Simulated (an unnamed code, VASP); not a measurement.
# One calculation of MoS2, two programs

```xyz
6
Lattice="3.3752 0.0000 0.0000 -1.6876 2.9230 0.0000 0.0000 0.0000 11.6751" Properties=species:S:1:pos:R:3 pbc="T T T"
Mo    0.0000    1.9487    2.9188
Mo    1.6876    0.9743    8.7563
S     0.0000    1.9487    7.3085
S     1.6876    0.9743    1.4710
S     0.0000    1.9487   10.2041
S     1.6876    0.9743    4.3666
```

Alike in both runs: task single point; functional PBEsol; k mesh 12 × 12 × 4; no spin polarisation.

|  | VASP | unnamed code |
| --- | --- | --- |
| version | VASP 6.6.1 | unnamed code |
| potentials or method | VASP PAW PBE potentials, release 64 (Mo_sv, S) | scalar-relativistic, plane waves, PAW |
| plane-wave cutoff (eV) | 520 | 420 |
| occupations | methfessel-paxton of order 1, width 0.2 eV | cold, width 0.2 eV |
| valence electrons in the cell | 52 | 52 |

|  | VASP | unnamed code | unnamed code less VASP |
| --- | --- | --- | --- |
| gap on the k mesh at the Fermi level (eV) | none | none | - |
| pressure (GPa) | -7.6 | -7.6 | 0.00 |
| traceless stress, the component that is largest in VASP (GPa) | 13.81 | 13.63 | -0.175 |
| rms of the force components (eV/Å) | 0.299 | 0.289 | -0.0100 |

VASP's potentials were made for PBE, not for PBEsol. Atom by atom the forces differ by 0.010 eV/Å (rms over components). A gap of «none» marks a metal or a gap that the smearing closes.

How long it took:

|  | VASP | unnamed code |
| --- | --- | --- |
| wall time | not given | 3.6 s |
| run on | 1 core | 2 threads |
| processor | AMD EPYC 7R13 (Zen 3) | AMD EPYC 7R43 (Zen 3) |
| launch command | `mpirun -np 1 vasp_std > vasp.out` | `dft run input.yaml --threads 2 --pin off --max-ram 4096MiB --backend cpu --events-out ev --progress --plain --runs-dir out` |

Each time is that of a single run on a shared host, so it is rough. A time includes anything else that the run computed. The unnamed code was a development build.
